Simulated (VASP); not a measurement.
Wanted: the native input for a VASP 6.6.1 run.

| Item | Value |
| --- | --- |
| Task | single point |
| Functional | PBE |
| Potentials or basis | VASP PAW PBE potentials, release 64 (Fe, O) |
| Cutoff | 520 eV |
| k mesh | 38 × 38 × 38 |
| Occupations | fermi-dirac, width 0.0612256 eV |
| Spin | no spin polarisation |
| Dipole correction | no |
| Further INCAR settings | ALGO = Normal; EDIFF = 1e-06; NBANDS = 18 |

The structure of Fe2O (antifluorite type) lies in POSCAR:

```
Fe2O
1.0
    0.0000000000      2.4330510158      2.4330510158
    2.4330510158      0.0000000000      2.4330510158
    2.4330510158      2.4330510158      0.0000000000
Fe O
2 1
Direct
    0.2500000000      0.2500000000      0.2500000000
    0.7500000000      0.7500000000      0.7500000000
    0.0000000000      0.0000000000      0.0000000000
```

These files were run (other wordings do the same):

INCAR

```
SYSTEM = Fe2O
  PREC = Accurate
  ENCUT = 520
  EDIFF = 1E-6
  ISMEAR = -1
  SIGMA = 0.06122561905347299
  LREAL = .FALSE.
  LASPH = .TRUE.
  NELM = 60
  ALGO = Normal
  ISIF = 2
  LWAVE = .FALSE.
  LCHARG = .TRUE.
  GGA = PE
  LELF = .TRUE.
  LVHAR = .TRUE.
  NBANDS = 18
```

KPOINTS

```
regular mesh
0
G
  38 38 38
  0 0 0
```

Potentials or basis: VASP PAW PBE potentials, release 64 (Fe, O).

The run is started by

```sh
$ cat potpaw_PBE.64/Fe/POTCAR potpaw_PBE.64/O/POTCAR > POTCAR
$ mpirun -np 1 vasp_std > vasp.out
```

Results of the run:

```
Pressure               : 4.8 GPa
Band gap on the k mesh : zero (bands 11 and 12 overlap by 1.10 eV)
```

Caveat: the cell stands under pressure; the run has no spin polarisation.

Run time: 7.2 min on 1 thread of Intel(R) Xeon(R) Platinum 8488C (Sapphire Rapids), with other jobs on the host, peak memory 0.75 GiB.
